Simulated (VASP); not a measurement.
GdO: single point with PBE

GdO:

```
Gd O
1.0
     0.00000    2.70000    2.70000
     2.70000    0.00000    2.70000
     2.70000    2.70000    0.00000
Gd O
1 1
Cartesian
  0.0000 0.0000 0.0000
  1.3500 1.3500 1.3500
```

```
Program                : VASP 6.6.1
Task                   : single point
Functional             : PBE
Potentials or basis    : VASP PAW PBE potentials, release 64 (Gd, O)
Cutoff                 : 600 eV
k mesh                 : 8 × 8 × 8
Occupations            : gaussian, width 0.05 eV
Spin                   : collinear spin, ferromagnetic start
Starting moments       : [7.0, 0.0] μB
Dipole correction      : no
Further INCAR settings : ALGO = Normal; EDIFF = 1e-06; NBANDS = 23
```

```json
{
  "Pressure": "-0.7 GPa",
  "Net moment": "7.56 μB per cell",
  "Site moments": "Gd +6.87; O -0.02 μB",
  "Valence electrons inside the program's atomic spheres": "Gd 15.21; O 4.99"
}
```

Levels at points of the mesh, in eV from the Fermi level:
Spin up:
| k point | band 14 | band 15 | band 16 | band 17 | band 18 | band 19 |
| --- | --- | --- | --- | --- | --- | --- |
| (0.00, 0.00, 0.00) | -4.69 | -4.69 | -2.21 | 2.55 | 2.55 | 4.49 |
| (0.50, 0.00, 0.00) | -4.57 | -4.57 | 0.18 | 2.42 | 2.42 | 2.97 |
| (0.50, 0.50, 0.00) | -4.18 | -4.18 | -0.89 | 1.00 | 4.12 | 4.62 |
Spin down:
```csv
k point,band 5,band 6,band 7,band 8,band 9,band 10,band 11,band 12
"(0.00, 0.00, 0.00)",-19.45,-5.60,-5.60,-5.60,-1.44,0.39,0.39,0.39
"(0.50, 0.00, 0.00)",-18.17,-5.20,-5.20,-5.18,0.09,0.27,0.43,0.43
"(0.50, 0.50, 0.00)",-17.82,-6.13,-4.51,-4.51,0.23,0.29,0.40,0.42
```

Run time: 3.1 min on 1 thread of Intel Xeon 8259CL, on a shared host, peak memory 0.24 GiB.

Caveat: spin-orbit coupling is left out, which moves the levels of the heavy elements; a cell with one magnetic atom can't hold antiferromagnetic order, which such compounds often take; semilocal functionals describe open f shells poorly, which spoils levels, moments and volumes. The state reached can hang on the start; a lower one may exist.
